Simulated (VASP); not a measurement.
# Si15H2C16 (a cell with a defect) in VASP: further runs, part 2 of 2

VASP 6.6.1.

### 4 Single point, PBE

File INCAR:

```
ALGO = Normal ; EDIFF = 1E-6
ENCUT = 520 ; GGA = PE
GGA_COMPAT = False ; ISIF = 2
ISMEAR = 0 ; LASPH = True
LCHARG = False ; LREAL = Auto
LWAVE = False ; NBANDS = 85
NELECT = 124.0 ; NELM = 120
PREC = Accurate ; SIGMA = 0.01
```

File KPOINTS:

```
Automatic mesh
0
Gamma
  1 1 1
  0.25 0.25 0.25
```

File POSCAR:

```
Si15H2C16
1.0
    6.1879230256      0.0000000581      0.0000000000
   -3.0939615631      5.3588985078      0.0000000000
    0.0000000000      0.0000000000     10.1287833594
Si C H
15 16 2
Direct
    0.3315829850      0.1631900359      0.9387063801
    0.0024550620      0.0004593252      0.6899659720
   -0.0073524908     -0.0064336888      0.1878105725
    0.3310929339      0.6686031000      0.9388105237
    0.1709951601      0.8408862441      0.4391128795
   -0.0001250221      0.4940982714      0.6880687728
   -0.0080251882      0.5110316135      0.1899157993
    0.8295489907      0.1642079177      0.9374091864
    0.6634482402      0.3297961769      0.4378854536
    0.5018884981     -0.0006996787      0.6891243574
    0.4968675526      0.0021014769      0.1871009355
    0.8273814153      0.6644385485      0.9394141285
    0.6822484063      0.8550208849      0.4393578538
    0.4888199326      0.4928792803      0.6949777825
    0.5064551335      0.5099915908      0.1894160599
    0.3335147855      0.1617554470      0.7521913683
    0.1619767756      0.3389220308      0.2199423141
    0.0093005426      0.0016383678      0.5040525552
   -0.0030927619     -0.0006465126     -0.0009014259
    0.3320463081      0.6659514196      0.7517727470
    0.1662129683      0.8405048688      0.2515089261
   -0.0001943278      0.5127601646      0.5019057766
   -0.0027874798      0.4983808861     -0.0003042263
    0.8344279073      0.1629712511      0.7509762045
    0.6606246643      0.3356252072      0.2513998050
    0.5021548784      0.0025104715      0.5026767191
    0.4987522668      0.0007872591      0.0021354108
    0.8341446591      0.6610567635      0.7470299812
    0.6638335531      0.8391009580      0.2517795399
    0.5614866450      0.5370865214      0.5153376750
    0.4937780940      0.4984375788     -0.0003338805
    0.1371290997      0.1993203683      0.4773616879
    0.0891978670      0.4216827575      0.4496691903
```

Potentials or basis: VASP PAW PBE potentials, release 64 (Si, C, H).

The run is started by

```
cat potpaw_PBE.64/Si/POTCAR potpaw_PBE.64/C/POTCAR potpaw_PBE.64/H/POTCAR > POTCAR
mpirun -np 1 vasp_std > vasp.out
```

It took 6.8 min on 1 thread of Intel Xeon 8481C, shared host; peak memory 0.47 GiB.

It converged, with:

| Quantity | Value |
| --- | --- |
| Free energy | -257.8864 eV |
| Largest force | 0.497 eV/Å |

Forces in eV/Å, atoms in the order of the input:
```
Si  -0.076  0.080  0.030
Si   0.041 -0.273  0.024
Si  -0.068  0.089  0.051
Si  -0.072  0.051 -0.044
Si   0.123 -0.347  0.037
Si   0.157  0.013 -0.090
Si  -0.146 -0.019 -0.042
Si  -0.097  0.076  0.077
Si   0.260  0.133  0.084
Si   0.051 -0.082  0.041
Si  -0.087  0.135 -0.008
Si   0.000 -0.072 -0.200
Si  -0.305 -0.158 -0.240
Si   0.198  0.113  0.007
Si  -0.030 -0.054 -0.060
C   -0.141  0.067 -0.024
C    0.154 -0.137 -0.068
C    0.192  0.125  0.239
C    0.086  0.039 -0.029
C   -0.187  0.102 -0.003
C    0.167 -0.095 -0.056
C   -0.193  0.116 -0.027
C    0.044 -0.017 -0.023
C   -0.181  0.090 -0.039
C    0.156 -0.074 -0.007
C   -0.010  0.148  0.042
C    0.061 -0.110 -0.052
C   -0.303  0.308  0.246
C    0.166 -0.032  0.118
C   -0.006 -0.117 -0.005
C    0.031 -0.073  0.200
H   -0.194  0.067 -0.198
H    0.207 -0.091  0.020
```

Levels at points of the mesh, in eV from the Fermi level:
```tsv
k point	band 59	band 60	band 61	band 62	band 63	band 64	band 65	band 66
(0.25, 0.25, 0.25)	-0.70	-0.46	-0.37	-0.15	0.51	0.75	4.54	4.64
```

Caveat: the k points lie up to 0.59 Å⁻¹ apart; the cell carries a net charge on a neutralising background, which shifts energy and pressure; the cell is charged against a uniform background, so pressure and absolute levels hang on convention.

### 5 Single point, PBE

File INCAR:

```
SYSTEM = Si15H2C16
PREC = Accurate
ENCUT = 520
EDIFF = 1E-6
ISMEAR = -1
SIGMA = 0.01
LREAL = Auto
LASPH = .True.
NELM = 120
ALGO = Normal
ISIF = 2
LWAVE = .False.
LCHARG = .False.
GGA = PE
NBANDS = 85
NELECT = 128.0
GGA_COMPAT = .False.
```

File KPOINTS:

```
regular mesh
0
Gamma
  1 1 1
  0 0 0
```

File POSCAR:

```
Si15H2C16
1.0
    6.1879230256      0.0000000581      0.0000000000
   -3.0939615631      5.3588985078      0.0000000000
    0.0000000000      0.0000000000     10.1287833594
Si C H
15 16 2
Direct
    0.3333356340      0.1654963351      0.9369376362
   -0.0019968054     -0.0066267656      0.6866733258
    0.0005506776      0.0089677864      0.1896530243
    0.3329847488      0.6629300262      0.9376685034
    0.1616435872      0.8311669368      0.4382657690
   -0.0013501425      0.4986929733      0.6863167239
    0.0000407350      0.4949455459      0.1903889391
    0.8347477147      0.1651955337      0.9381078567
    0.6587271280      0.3391371875      0.4387926440
    0.4985716384     -0.0027226366      0.6856081359
    0.4974439589     -0.0000514996      0.1898535978
    0.8334699963      0.6641389655      0.9366222511
    0.6611272409      0.8254853707      0.4388597458
    0.5000804451      0.4986466274      0.6801353489
    0.4864822335      0.4946789061      0.1906917227
    0.3340141288      0.1642390575      0.7498035238
    0.1604130487      0.3334562254      0.2414525451
   -0.0055505413     -0.0111235739      0.5031802581
   -0.0015993358     -0.0040715795     -0.0006860291
    0.3338748217      0.6633902721      0.7500985498
    0.1617996788      0.8339316567      0.2498843942
   -0.0085328776      0.5036433100      0.5025787277
   -0.0018296182      0.5004047315     -0.0000250264
    0.8334981920      0.1628127183      0.7501103445
    0.6624749709      0.3348792568      0.2498800820
    0.4984241313     -0.0002553672      0.5001276315
    0.4990607456     -0.0014917810      0.0009586561
    0.8324636888      0.6620274985      0.7521668274
    0.6627277920      0.8336070385      0.2487252255
    0.5075071875      0.5065416354      0.5018968035
    0.5020138004      0.4992981518     -0.0001431167
    0.1309697744      0.1874617852      0.4738095406
    0.1033221896      0.4248793448      0.4642780335
```

The run is started by

```
cat potpaw_PBE.64/Si/POTCAR potpaw_PBE.64/C/POTCAR potpaw_PBE.64/H/POTCAR > POTCAR
mpirun -np 1 vasp_gam > vasp.out
```

Run time: 59 s. Hardware: 1 thread of Intel Xeon 8481C, shared host; peak memory 0.4 GiB.

The run converged. Its results:

```
Free energy   : -202.1015 eV
Largest force : 2.204 eV/Å
```

Forces in eV/Å, atoms in the order of the input:
```
Si  -0.152 -0.003  0.418
Si   0.163 -0.039  0.616
Si  -0.219  0.216  0.409
Si  -0.162  0.075  0.349
Si   0.280  0.021  0.125
Si   0.074  0.006  0.571
Si  -0.058 -0.101  0.289
Si  -0.089  0.059  0.453
Si  -0.119 -0.044  0.181
Si   0.053 -0.083  0.527
Si  -0.027  0.164  0.553
Si  -0.141  0.065  0.350
Si  -0.194 -0.169  0.005
Si   0.088  0.001 -0.039
Si  -0.144  0.036  0.474
C   -0.178 -0.101 -0.476
C    0.118 -0.259 -2.186
C    0.658  0.693 -0.251
C    0.173  0.029 -0.376
C   -0.307  0.156 -0.426
C    0.335 -0.020  0.036
C   -0.062  0.131 -0.367
C    0.189 -0.011 -0.390
C   -0.110  0.099 -0.441
C    0.142 -0.288 -0.094
C   -0.360 -0.111 -0.592
C    0.122 -0.025 -0.353
C   -0.121  0.066 -0.335
C    0.086 -0.033  0.065
C    1.784  1.036  0.742
C    0.001 -0.030 -0.293
H   -0.672 -1.959  0.237
H   -1.152  0.420  0.217
```

Levels at points of the mesh, in eV from the Fermi level:
```csv
k point,band 60,band 61,band 62,band 63,band 64,band 65,band 66,band 67,band 68,band 69
"(0.00, 0.00, 0.00)",-2.06,-1.70,-1.56,-1.07,-0.30,0.39,0.40,0.46,0.85,0.89
```

Caveat: the k points lie up to 1.17 Å⁻¹ apart, too coarse for converged energies, forces and pressures; the cell carries a net charge on a neutralising background, which shifts energy and pressure; the cell is charged against a uniform background, so pressure and absolute levels hang on convention.

### 6 Single point, PBE

File INCAR:

```
PREC = Accurate ; ENCUT = 520
EDIFF = 1E-6 ; ISMEAR = 0
SIGMA = 0.01 ; LREAL = Auto
LASPH = True ; NELM = 120
ALGO = Normal ; ISIF = 2
LWAVE = False ; LCHARG = False
GGA = PE ; NELECT = 128.0
NBANDS = 85 ; GGA_COMPAT = False
```

File KPOINTS:

```
Automatic mesh
0
Gamma
  1 1 1
  0.25 0.25 0.25
```

File POSCAR:

```
Si15H2C16
1.0
    6.1879230315      0.0000000592      0.0000000000
   -3.0939615615      5.3588985092      0.0000000000
    0.0000000000      0.0000000000     10.1287833600
Si C H
15 16 2
Direct
    0.3333356362      0.1654963337      0.9369376361
   -0.0019968076     -0.0066267653      0.6866733249
    0.0005506791      0.0089677841      0.1896530260
    0.3329847501      0.6629300278      0.9376685019
    0.1616435862      0.8311669377      0.4382657696
   -0.0013501417      0.4986929756      0.6863167242
    0.0000407357      0.4949455443      0.1903889396
    0.8347477128      0.1651955324      0.9381078538
    0.6587271290      0.3391371878      0.4387926449
    0.4985716395     -0.0027226361      0.6856081340
    0.4974439601     -0.0000515006      0.1898535980
    0.8334699985      0.6641389651      0.9366222492
    0.6611272380      0.8254853695      0.4388597460
    0.5000804455      0.4986466295      0.6801353486
    0.4864822358      0.4946789051      0.1906917247
    0.3340141302      0.1642390574      0.7498035231
    0.1604130494      0.3334562230      0.2414525481
   -0.0055505499     -0.0111235776      0.5031802581
   -0.0015993352     -0.0040715802     -0.0006860291
    0.3338748222      0.6633902750      0.7500985490
    0.1617996784      0.8339316539      0.2498843943
   -0.0085328764      0.5036433147      0.5025787301
   -0.0018296168      0.5004047293     -0.0000250284
    0.8334981908      0.1628127192      0.7501103412
    0.6624749733      0.3348792568      0.2498800832
    0.4984241314     -0.0002553674      0.5001276302
    0.4990607445     -0.0014917835      0.0009586549
    0.8324636901      0.6620275008      0.7521668257
    0.6627277955      0.8336070375      0.2487252263
    0.5075071802      0.5065416330      0.5018968025
    0.5020138017      0.4992981518     -0.0001431165
    0.1309697646      0.1874617838      0.4738095412
    0.1033221967      0.4248793557      0.4642780401
```

Potentials or basis: VASP PAW PBE potentials, release 64 (Si, C, H).

The run is started by

```
cat potpaw_PBE.64/Si/POTCAR potpaw_PBE.64/C/POTCAR potpaw_PBE.64/H/POTCAR > POTCAR
mpirun -np 1 vasp_std > vasp.out
```

Wall time 6.6 min (1 thread of Intel Xeon (Emerald Rapids), shared host); peak memory 0.47 GiB.

It converged, with:

```yaml
Free_energy: -227.3630 eV
Largest_force: 0.360 eV/Å
```

Forces on the atoms (eV/Å):
```
Si  -0.115  0.067  0.028
Si   0.100 -0.029  0.042
Si  -0.066  0.061  0.030
Si  -0.077  0.060 -0.045
Si   0.143 -0.104  0.041
Si   0.102 -0.040 -0.038
Si  -0.142  0.093 -0.092
Si  -0.122  0.051 -0.044
Si   0.071 -0.041  0.074
Si   0.100 -0.033 -0.020
Si  -0.148  0.098 -0.014
Si  -0.153  0.067 -0.012
Si   0.057  0.065 -0.115
Si   0.063 -0.051 -0.029
Si  -0.108  0.031  0.031
C   -0.156  0.077 -0.025
C    0.281 -0.155  0.022
C    0.066  0.301 -0.057
C    0.069 -0.076  0.027
C   -0.148  0.073  0.040
C    0.180 -0.089 -0.058
C   -0.223  0.136  0.029
C    0.054 -0.077 -0.024
C   -0.150  0.091  0.015
C    0.142 -0.115 -0.075
C   -0.078  0.072  0.035
C    0.074 -0.034  0.017
C   -0.123  0.095  0.006
C    0.211 -0.122  0.165
C    0.015 -0.101  0.110
C    0.035 -0.003  0.029
H   -0.200 -0.300 -0.007
H    0.246 -0.067 -0.087
```

Levels at points of the mesh, in eV from the Fermi level:
| k point | band 61 | band 62 | band 63 | band 64 | band 65 | band 66 | band 67 | band 68 |
| --- | --- | --- | --- | --- | --- | --- | --- | --- |
| (0.25, 0.25, 0.25) | -2.05 | -1.78 | -0.84 | -0.25 | 2.47 | 2.82 | 2.94 | 3.09 |

Caveat: the k points lie up to 0.59 Å⁻¹ apart; the cell carries a net charge on a neutralising background, which shifts energy and pressure; the cell is charged against a uniform background, so pressure and absolute levels hang on convention.
